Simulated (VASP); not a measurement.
# HfN: relaxation of cell and atoms with PBE+D3(BJ)

HfN:

```
Hf N
1.0
     0.00000    2.25000    2.25000
     2.25000    0.00000    2.25000
     2.25000    2.25000    0.00000
Hf N
1 1
Cartesian
  0.0000 0.0000 0.0000
  2.2500 2.2500 2.2500
```

| Property | Result |
| --- | --- |
| Program | VASP 6.6.1 |
| Task | relaxation of cell and atoms |
| Functional | PBE |
| Dispersion | D3(BJ) |
| Potentials or basis | VASP PAW PBE potentials, release 64 (Hf_pv, N) |
| Cutoff | 600 eV |
| k mesh | 16 × 16 × 16 |
| Occupations | gaussian, width 0.1 eV |
| Spin | no spin polarisation |
| Dipole correction | no |
| Further INCAR settings | ALGO = Normal; EDIFF = 1e-07; IBRION = 2; EDIFFG = -0.002; NSW = 100; ISIF = 3 |

The relaxed volume is 11.42 Å³/atom, the relaxed cell is a = 3.184 Å, b = 3.184 Å, c = 3.184 Å, α = 60.00°, β = 60.00°, γ = 60.00° and the space group after relaxing (to 0.1 Å) is Fm-3m (No. 225). The energy gained by relaxing is 0.0 meV/atom, the ionic steps are 3 and the pressure after relaxing is 0.0 GPa. The band gap on the k mesh is zero (an odd number of electrons rules out a gap without spin polarisation) and the dispersion energy per atom is -0.390 eV.

Final structure:
```xyz
2
Lattice="0.0000 2.2517 2.2517 2.2517 0.0000 2.2517 2.2517 2.2517 0.0000" Properties=species:S:1:pos:R:3 pbc="T T T"
Hf    0.0000    0.0000    0.0000
N     2.2517    2.2517    2.2517
```

Levels at points of the mesh, in eV from the Fermi level:
```
           k point  band 6  band 7  band 8  band 9  band 10  band 11
(0.00, 0.00, 0.00)   -3.04   -3.04   -0.35   -0.35    -0.35     1.89
(0.50, 0.00, 0.00)   -6.24   -6.24    3.32    3.75     3.75     4.48
(0.50, 0.50, 0.00)   -3.85   -3.70   -3.70    4.15     5.60     5.60
```

It took 70 s on 1 thread of Intel(R) Xeon(R) Processor (Emerald Rapids), with other jobs on the host, peak memory 0.21 GiB.

Caveat: spin-orbit coupling is left out, which moves the levels of the heavy elements; an odd number of electrons without spin polarisation forces a metal; a magnetic or distorted state may lie lower.
